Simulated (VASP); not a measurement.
Wanted: the native input for a VASP 6.6.1 run.

- Task: electric field gradients
- Functional: PBE
- Potentials or basis: VASP PAW PBE potentials, release 64 (C, Ba_sv)
- Cutoff: 520 eV
- k mesh: 10 × 10 × 10
- Occupations: fermi-dirac, width 0.05 eV
- Spin: no spin polarisation
- Dipole correction: no
- Further INCAR settings: ALGO = Normal; EDIFF = 1e-08; NBANDS = 19

The structure of Ba2C (fluorite type) lies in POSCAR:

```
Ba2C
1.0
    0.0000000000      3.5195247499      3.5195247499
    3.5195247499      0.0000000000      3.5195247499
    3.5195247499      3.5195247499      0.0000000000
C Ba
1 2
Direct
    0.0000000000      0.0000000000      0.0000000000
    0.2500000000      0.2500000000      0.2500000000
    0.7500000000      0.7500000000      0.7500000000
```

The input as run:

INCAR

```
ALGO = Normal
EDIFF = 1E-8
ENCUT = 520
GGA = PE
GGA_COMPAT = False
ISIF = 2
ISMEAR = -1
LASPH = True
LCHARG = False
LEFG = True
LREAL = False
LWAVE = False
NBANDS = 19
NELM = 120
PREC = Accurate
SIGMA = 0.05
```

KPOINTS

```
k-points
0
Gamma
  10 10 10
```

Potentials or basis: VASP PAW PBE potentials, release 64 (C, Ba_sv).

Run with:

```sh
$ cat potpaw_PBE.64/C/POTCAR potpaw_PBE.64/Ba_sv/POTCAR > POTCAR
$ mpirun -np 1 vasp_std > vasp.out
```

It gave:

```
Pressure                                : 1.2 GPa
Band gap on the k mesh                  : zero (bands 12 and 13 overlap by 0.01 eV)
Largest electric field gradient by atom : under 0.05 V/Å² on every atom
```

Caveat: spin-orbit coupling is left out, which moves the levels of the heavy elements.

It took 2.1 min on 1 thread of Intel Xeon 8259CL (shared host), peak memory 0.28 GiB.
